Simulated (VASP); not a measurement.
# Nb (I4/mmm) in VASP: single point with r2SCAN

Aim: the single point of Nb with r2SCAN.

All numbers are computed with VASP 6.6.1; they aren't measurements. Logs are shortened: lines on timing, memory, paths and dates and some standing lists are left out, and cuts for length are marked.

### 1 The cell of the first run

It takes space group I4/mmm (No. 139, tetragonal). Conventional cell: a = 2.733 Å, b = 2.733 Å, c = 4.916 Å, α = 90.00°, β = 90.00°, γ = 90.00°. Nb (site symmetry 4/mmm) has 12 Nb at 2.73 to 3.13 Å within 3.6 Å.

### 2 Single point, r2SCAN

Input file POSCAR:

```
Nb
1.0
   -1.3663491418      1.3663491418      2.4581569578
    1.3663491418     -1.3663491418      2.4581569578
    1.3663491418      1.3663491418     -2.4581569578
Nb
1
Direct
    0.0000000000      0.0000000000      0.0000000000
```

Input file INCAR.step1:

```
SYSTEM = Nb
PREC = Accurate
ENCUT = 520
ISMEAR = 0
SIGMA = 0.1
LREAL = .False.
LASPH = .True.
NELM = 60
NBANDS = 12
GGA = PE
ALGO = Normal
EDIFF = 1E-4
LWAVE = .True.
LCHARG = .False.
```

Input file INCAR.step2:

```
SYSTEM = Nb
PREC = Accurate
ENCUT = 520
EDIFF = 1E-7
ISMEAR = 0
SIGMA = 0.1
LREAL = .False.
LASPH = .True.
NELM = 60
ALGO = Normal
ISIF = 2
LWAVE = .False.
LCHARG = .True.
METAGGA = R2SCAN
LMIXTAU = .True.
LELF = .True.
LVHAR = .True.
NBANDS = 12
ISTART = 1
```

Input file KPOINTS:

```
regular mesh
0
Gamma
  26 26 26
  0 0 0
```

Potentials or basis: VASP PAW PBE potentials, release 64 (Nb_sv).

On the command line:

```console
cat potpaw_PBE.64/Nb_sv/POTCAR > POTCAR
cp INCAR.step1 INCAR
mpirun -np 1 vasp_std > vasp.out
cp INCAR.step2 INCAR
mpirun -np 1 vasp_std > vasp.out
```

OUTCAR:

```text
SYSTEM = Nb
   PREC = Accurate
   ENCUT = 520
   EDIFF = 1E-7
   ISMEAR = 0
   LREAL = .False.
   LASPH = .True.
   NELM = 60
   ISIF = 2
   METAGGA = R2SCAN
   ISTART = 1

 ion  position               nearest neighbor table
   1  0.000  0.000  0.000-

  LATTYP: Found a body centered tetragonal cell.
 ALAT       =     2.7326982836
 C/A-ratio  =     1.7990694198

  Lattice vectors:

 A1 = (  -1.3663491418,   1.3663491418,   2.4581569578)
 A2 = (   1.3663491418,  -1.3663491418,   2.4581569578)
 A3 = (   1.3663491418,   1.3663491418,  -2.4581569578)

Analysis of symmetry for initial positions (statically):
=====================================================================
 Subroutine PRICEL returns:
 Original cell was already a primitive cell.

 Routine SETGRP: Setting up the symmetry group for a
 body centered tetragonal supercell.

 Subroutine GETGRP returns: Found 16 space group operations
 (whereof 16 operations were pure point group operations)
 out of a pool of 16 trial point group operations.

The static configuration has the point symmetry D_4h.

Analysis of symmetry for dynamics (positions and initial velocities):
=====================================================================
 Subroutine PRICEL returns:
 Original cell was already a primitive cell.

 Routine SETGRP: Setting up the symmetry group for a
 body centered tetragonal supercell.

 Subroutine GETGRP returns: Found 16 space group operations
 (whereof 16 operations were pure point group operations)
 out of a pool of 16 trial point group operations.

The dynamic configuration has the point symmetry D_4h.

 Subroutine INISYM returns: Found 16 space group operations
 (whereof 16 operations are pure point group operations),
 and found     1 'primitive' translations

----------------------------------------------------------------------------------------

                                     Primitive cell

  volume of cell :      18.3566

  direct lattice vectors                    reciprocal lattice vectors
    -1.366349142  1.366349142  2.458156958     0.000000000  0.365938679  0.203404424
     1.366349142 -1.366349142  2.458156958     0.365938679  0.000000000  0.203404424
     1.366349142  1.366349142 -2.458156958     0.365938679  0.365938679  0.000000000

  length of vectors
     3.126716422  3.126716422  3.126716422     0.418669890  0.418669890  0.517515443

  position of ions in fractional coordinates (direct lattice)
     0.000000000  0.000000000  0.000000000

  ion indices of the primitive-cell ions
   primitive index   ion index
                 1           1

----------------------------------------------------------------------------------------

 KPOINTS: regular mesh

Automatic generation of k-mesh.
 Grid dimensions read from file:
 generate k-points for:   26   26   26

 Generating k-lattice:

  Cartesian coordinates                     Fractional coordinates (reciprocal lattice)
     0.000000000  0.014074565  0.007823247     0.038461538  0.000000000 -0.000000000
     0.014074565  0.000000000  0.007823247     0.000000000  0.038461538 -0.000000000
     0.014074565  0.014074565  0.000000000     0.000000000  0.000000000  0.038461538

  Length of vectors
     0.016102688  0.016102688  0.019904440

  Shift w.r.t. Gamma in fractional coordinates (k-lattice)
     0.000000000  0.000000000  0.000000000

 Subroutine IBZKPT returns following result:
 ===========================================

 Found   1330 irreducible k-points:

 Following reciprocal coordinates:
            Coordinates               Weight
  0.000000  0.000000  0.000000      1.000000
  0.038462  0.000000 -0.000000      8.000000
  0.076923  0.000000 -0.000000      8.000000
  0.115385 -0.000000  0.000000      8.000000
  0.153846  0.000000  0.000000      8.000000
  0.192308 -0.000000  0.000000      8.000000
[... 16 lines left out ...]
  0.346154  0.038462 -0.000000     16.000000
  0.384615  0.038462  0.000000     16.000000
 [... further k-points ...]
   k-points           NKPTS =   1330   k-points in BZ     NKDIM =   1330   number of bands    NBANDS=     12
   number of dos      NEDOS =    301   number of ions     NIONS =      1
   total plane-waves  NPLWV =  13824
   dimension x,y,z NGX =    24 NGY =   24 NGZ =   24
   dimension x,y,z NGXF=    48 NGYF=   48 NGZF=   48
   ions per type =               1
   NGX,Y,Z   is equivalent  to a cutoff of  12.76, 12.76, 12.76 a.u.
   NGXF,Y,Z  is equivalent  to a cutoff of  25.52, 25.52, 25.52 a.u.
 SYSTEM =  Nb
   PREC   = accura    normal or accurate (medium, high low for compatibility)
   ISTART =      1    job   : 0-new  1-cont  2-samecut
   ICHARG =      0    charge: 1-file 2-atom 10-const
   ISPIN  =      1    spin polarized calculation?
   LNONCOLLINEAR =      F non collinear calculations
   LSORBIT =      F    spin-orbit coupling
   LASPH  =      T    aspherical Exc in radial PAW
   ENCUT  =  520.0 eV  38.22 Ry    6.18 a.u.   5.81  5.81  5.81*2*pi/ulx,y,z
   NELM   =     60;   NELMIN=  2; NELMDL=  0     # of ELM steps
   EDIFF  = 0.1E-06   stopping-criterion for ELM
   LREAL  =      F    real-space projection
   EDIFFG = 0.1E-05   stopping-criterion for IOM
   NSW    =      0    number of steps for IOM
   IBRION =     -1    ionic relax: 0-MD 1-quasi-New 2-CG
   NFREE  =      0    steps in history (QN), initial steepest desc. (CG)
   ISIF   =      2    stress and relaxation
   ISYM   =      2    0-nonsym 1-usesym 2-fastsym
   POTIM  = 0.5000    time-step for ionic-motion
   TEBEG  =    0.0;   TEEND  =   0.0 temperature during run
   PSTRESS=    0.0 pullay stress
   NELECT =      13.0000    total number of electrons
   NUPDOWN=      -1.0000    fix difference up-down
   EMIN   =  10.00;   EMAX   =-10.00  energy-range for DOS
   EFERMI =   0.00;   METHOD = LEGACY
   ISMEAR =     0;   SIGMA  =   0.10  broadening in eV -4-tet -1-fermi 0-gaus
   EFERMI_NEDOS =   21; number of points for ismear=-14 and -15
   IALGO  =     38    algorithm
   IMIX   =      4    mixing-type and parameters
     AMIX     =   0.40;   BMIX     =  1.00
     AMIX_MAG =   1.60;   BMIX_MAG =  1.00
  volume/ion in A,a.u.               =      18.36       123.88
  Fermi-wavevector in a.u.,A,eV,Ry     =   1.459234  2.757553 28.971756  2.129364
  Thomas-Fermi vector in A             =   2.575825
   LORBIT       =      0    0 simple, 1 ext, 2 COOP (PROOUT), +10 PAW based schemes
   METAGGA = R2SCAN    functional components
   LHFCALC =     F    Hartree Fock is set to
   AEXX    =    0.0000 exact exchange contribution
   IVDW    =     0    specifies the selected vdW correction
   LEPSILON=     F    determine dielectric tensor
   LRPA    =     F    only Hartree local field effects (RPA)
 non-spin polarized calculation
 Gauss-broadening in eV      SIGMA  =   0.10
  energy-cutoff  :      520.00
  volume of cell :       18.36
 maximum number of plane-waves:       506
   NGX = 11   NGY = 11   NGZ = 11

 number of electron      13.0000000 magnetization

 Free energy of the ion-electron system (eV)
  ---------------------------------------------------
  ext. energy  EPLUGINS =         0.00000000
  ---------------------------------------------------
  free energy    TOTEN  =       -24.71115468 eV

  energy without entropy =      -24.70558065  energy(sigma->0) =      -24.70836767

 E-fermi :  11.0613     XC(G=0): -13.4885

 val. band max:       11.0600473397   @ k =  -0.3077   0.5000   0.1154
 cond. band min:      11.0615491519   @ k =  -0.3077   0.4615   0.1154
 fundamental gap:      0.0015018121
 Fermi energy:        11.0613090372

 k-point     1 :       0.0000    0.0000    0.0000
  band No.  band energies     occupation
      1     -45.3286      2.00000
      2     -20.0811      2.00000
      3     -19.7471      2.00000
      4     -19.7471      2.00000
      5       4.6634      2.00000
      6       9.4743      2.00000
      7      11.6182      0.00000
      8      12.9098      0.00000
      9      12.9098      0.00000
     10      16.2875      0.00000
     11      24.4323      0.00000
     12      24.9086      0.00000

 k-point     2 :       0.0385    0.0000   -0.0000
  band No.  band energies     occupation
      1     -45.3247      2.00000
      2     -20.0862      2.00000
      3     -19.7714      2.00000
      4     -19.7466      2.00000
      5       4.7246      2.00000
      6       9.5060      2.00000
      7      11.6266      0.00000
      8      12.8344      0.00000
      9      12.9356      0.00000
     10      16.2326      0.00000
     11      24.5494      0.00000
     12      25.0100      0.00000

 k-point     3 :       0.0769    0.0000   -0.0000
  band No.  band energies     occupation
      1     -45.3134      2.00000
      2     -20.1025      2.00000
      3     -19.8410      2.00000
      4     -19.7451      2.00000
      5       4.9043      2.00000
      6       9.5963      2.00000
      7      11.6403      0.00000
      8      12.6455      0.00000
      9      13.0112      0.00000
     10      16.0768      0.00000
     11      24.8114      0.00000
     12      25.3671      0.00000

 k-point     4 :       0.1154   -0.0000    0.0000
  band No.  band energies     occupation
      1     -45.2952      2.00000
      2     -20.1356      2.00000
      3     -19.9443      2.00000
      4     -19.7427      2.00000
      5       5.1901      2.00000
      6       9.7311      2.00000
      7      11.5964      0.00000
      8      12.4713      0.00000
      9      13.1304      0.00000
     10      15.8438      0.00000
     11      25.0843      0.00000
     12      25.9984      0.00000

 k-point     5 :       0.1538    0.0000    0.0000
  band No.  band energies     occupation
      1     -45.2712      2.00000
      2     -20.2096      2.00000
      3     -20.0475      2.00000
      4     -19.7395      2.00000
      5       5.5604      2.00000
      6       9.8911      2.00000
      7      11.3844      0.00000
      8      12.5040      0.00000
      9      13.2805      0.00000
     10      15.5696      0.00000
     11      25.3035      0.00000
     12      26.7167      0.00000
[... 228 lines left out ...]
      1     -45.1701      2.00000
      2     -20.7432      2.00000
      3     -20.2027      2.00000
      4     -19.7547      2.00000
      5       6.9078      2.00000
      6      10.2258      2.00000
      7      10.6924      2.00000
      8      13.4471      0.00000
      9      13.8890      0.00000
     10      15.1933      0.00000
     11      24.6538      0.00000
     12      26.6583      0.00000

 k-point    22 :       0.3077    0.0385    0.0000
  band No.  band energies     occupation
      1     -45.1385      2.00000
      2     -20.9218      2.00000
      3     -20.2346      2.00000
      4     -19.7501      2.00000
      5       7.1367      2.00000
      6      10.1050      2.00000
      7      11.0041      1.58172
      8      13.3638      0.00000
      9      14.4467      0.00000
     10      15.3420      0.00000
     11      24.1673      0.00000
     12      25.8433      0.00000

 k-point    23 :       0.3462    0.0385   -0.0000
  band No.  band energies     occupation
      1     -45.1098      2.00000
      2     -21.0824      2.00000
      3     -20.2609      2.00000
      4     -19.7455      2.00000
      5       7.2395      2.00000
      6      10.0188      2.00000
      7      11.4363      0.00000
      8      13.2189      0.00000
      9      15.0470      0.00000
     10      15.5667      0.00000
     11      23.7369      0.00000
     12      24.9394      0.00000

 k-point    24 :       0.3846    0.0385    0.0000
  band No.  band energies     occupation
      1     -45.0858      2.00000
      2     -21.2157      2.00000
      3     -20.2812      2.00000
      4     -19.7413      2.00000
      5       7.2537      2.00000
      6       9.9804      2.00000
      7      11.8829      0.00000
      8      13.1045      0.00000
      9      15.5570      0.00000
     10      15.8445      0.00000
     11      23.4022      0.00000
     12      24.1233      0.00000

 [... further k-points ...]

------------------------ aborting loop because EDIFF is reached ----------------------------------------

  FORCE on cell =-STRESS in cart. coord.  units (eV):
  Direction    XX          YY          ZZ          XY          YZ          ZX
  --------------------------------------------------------------------------------------
  -------------------------------------------------------------------------------------
  Total       -0.0233888     -0.0233888     -0.0286659      0.0000000      0.0000000      0.0000000
  in kB       -2.0413914     -2.0413914     -2.5019725      0.0000000      0.0000000      0.0000000
  external PRESSURE =      -2.1949185 kB  Pullay stress =       0.0000000 kB

 VOLUME and BASIS-vectors are now :
 -----------------------------------------------------------------------------
  energy-cutoff  :      520.00
  volume of cell :       18.36
      direct lattice vectors                 reciprocal lattice vectors
    -1.366349142  1.366349142  2.458156958     0.000000000  0.365938679  0.203404424
     1.366349142 -1.366349142  2.458156958     0.365938679  0.000000000  0.203404424
     1.366349142  1.366349142 -2.458156958     0.365938679  0.365938679  0.000000000

 POSITION                                       TOTAL-FORCE (eV/Angst)
 -----------------------------------------------------------------------------------
      0.00000      0.00000      0.00000        -0.000000     -0.000000      0.000000
 -----------------------------------------------------------------------------------
    total drift:                                0.000000      0.000000      0.000000

  FREE ENERGIE OF THE ION-ELECTRON SYSTEM (eV)
  ---------------------------------------------------
  free  energy   TOTEN  =       -24.7111546839 eV

  energy  without entropy=      -24.7055806538  energy(sigma->0) =      -24.70836767
```

It took 11 min on 1 thread of AMD EPYC 9R45 (Zen 5), shared host; peak memory 0.35 GiB.

What came out:

| Quantity | Value |
| --- | --- |
| Free energy | -24.7112 eV |
| Pressure | -0.2 GPa |
| Band gap on the k mesh | zero (an odd number of electrons rules out a gap without spin polarisation) |

Caveat: the PAW data sets were made with another functional, which shifts forces and pressure a little.
